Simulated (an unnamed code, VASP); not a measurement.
# Cs: VASP beside the unnamed code

The input POSCAR:

```
Cs
1.0
    3.2593542196     -4.5600348226      0.0110383361
    2.9617999425      4.3529608453     -0.0883467557
   -2.7095409068      0.0377426956      4.4196816774
Cs
1
Direct
    0.0000000000      0.0000000000      0.5000000000
```

File INCAR.step1:

```
PREC     = Accurate       # precision mode
ENCUT    = 520            # plane-wave cutoff, eV
ISMEAR   = -1             # smearing method
SIGMA    = 0.15           # smearing width, eV
LREAL    = F              # projectors in reciprocal space
LASPH    = T              # aspherical terms in the spheres
NELM     = 100            # most SCF steps
NBANDS   = 10             # bands
GGA      = PE             # functional
ALGO     = Normal         # electronic algorithm
EDIFF    = 1E-4           # SCF threshold, eV
LWAVE    = T              # write WAVECAR
LCHARG   = F              # write CHGCAR
```

Contents of INCAR.step2:

```
PREC     = Accurate       # precision mode
ENCUT    = 520            # plane-wave cutoff, eV
EDIFF    = 1E-6           # SCF threshold, eV
ISMEAR   = -1             # smearing method
SIGMA    = 0.15           # smearing width, eV
LREAL    = F              # projectors in reciprocal space
LASPH    = T              # aspherical terms in the spheres
NELM     = 100            # most SCF steps
ALGO     = Normal         # electronic algorithm
ISIF     = 2              # what is computed and relaxed
LWAVE    = F              # write WAVECAR
LCHARG   = F              # write CHGCAR
METAGGA  = R2SCAN         # meta-GGA
LMIXTAU  = T            
NBANDS   = 10             # bands
ISTART   = 1
```

Contents of KPOINTS:

```
Automatic mesh
0
Gamma
  4 5 5
```

Input for the unnamed code:

```yaml
crystal:
  lattice:
    - [3.259354219635287, -4.560034822621455, 0.01103833614030402]
    - [2.961799942517436, 4.352960845281614, -0.08834675567829532]
    - [-2.709540906802902, 0.03774269562310848, 4.419681677432762]
  atoms:
    - { symbol: Cs, position: [0.0, 0.0, 0.5] }
basis:
  ecutwfc: 650.0
  xc_grid: 2
kpoints:
  mp_grid:
    grid: [4, 5, 5]
hamiltonian:
  xc: r2scan
scf:
  convergence:
    dr2_threshold: 1.0e-09
  occupations:
    method: fermi_dirac
    width: 0.15
  eigensolver:
    kind: auto
    full_accuracy: true
output:
  forces: true
  stress: true
```

Alike in both runs: task single point; functional r2SCAN; k mesh 4 × 5 × 5; occupations fermi-dirac, width 0.15 eV; no spin polarisation.

|  | VASP | unnamed code |
| --- | --- | --- |
| version | VASP 6.6.1 | unnamed code |
| potentials or method | VASP PAW PBE potentials, release 64 (Cs_sv), cutoff 520 eV | plane waves, PAW |
| valence electrons in the cell | 9 | 9 |

```csv
,VASP,unnamed code,unnamed code less VASP
pressure (GPa),0.0,0.0,+0.01
"traceless stress, the component that is largest in VASP (GPa)",-0.11,-0.11,0.000
```

VASP's potentials were made for PBE, not for r2SCAN. The unnamed code's warnings: stress scf threshold loose.

Neither program's run includes spin-orbit coupling.
